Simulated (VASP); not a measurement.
Write the native input for VASP 6.6.1 that does the following.

```yaml
Task: single point
Functional: PBEsol
Potentials_or_basis: VASP PAW PBE potentials, release 64 (K_sv, Li_sv, Cl)
Cutoff: 520 eV
k_mesh: 4 × 4 × 4
Occupations: fermi-dirac, width 0.05 eV
Spin: no spin polarisation
Dipole_correction: no
Further_INCAR_settings: ALGO = Normal; EDIFF = 1e-06; NBANDS = 39
```

The structure of K3LiCl4 lies in POSCAR:

```
K3LiCl4
1.0
   -3.1042207128      3.1028207071      5.9127796192
    3.1071392939     -3.1073789344      5.9147064916
    3.0694053504      3.0733623790     -5.9134449961
K Li Cl
3 1 4
Direct
    0.4898231703      0.5012555927     -0.0125699654
    0.2402545889      0.7511432561      0.4876676760
    0.7402898301      0.2512102948      0.4877199558
   -0.0748106321      0.0662252648     -0.0127095744
   -0.0088888467      0.4441973401      0.4315234001
    0.7770887951      0.7825903317     -0.0123581177
    0.5468999349      0.0001072230      0.5431983043
    0.2089416863      0.2145444347     -0.0123399094
```

These files were run (other wordings do the same):

INCAR

```
SYSTEM = K3LiCl4
ALGO = Normal
EDIFF = 1E-6
ENCUT = 520
GGA = PS
ISIF = 2
ISMEAR = -1
LASPH = .True.
LCHARG = .False.
LREAL = .False.
LWAVE = .False.
NBANDS = 39
NELM = 100
PREC = Accurate
SIGMA = 0.05
```

KPOINTS

```
k-points
0
Gamma
  4 4 4
  0 0 0
```

Potentials or basis: VASP PAW PBE potentials, release 64 (K_sv, Li_sv, Cl).

Run with:

```bash
$ cat potpaw_PBE.64/K_sv/POTCAR potpaw_PBE.64/Li_sv/POTCAR potpaw_PBE.64/Cl/POTCAR > POTCAR
$ mpirun -np 1 vasp_std > vasp.out
```

Results of the run:

```
Largest force          : 0.013 eV/Å
Band gap on the k mesh : 5.04 eV
```

Caveat: the PAW data sets were made with another functional, which shifts forces and pressure a little.

Wall time 11 min on 1 thread of Intel(R) Xeon(R) Platinum 8175M CPU @ 2.50GHz (Skylake/Cascade Lake), with other jobs on the host, peak memory 0.57 GiB.
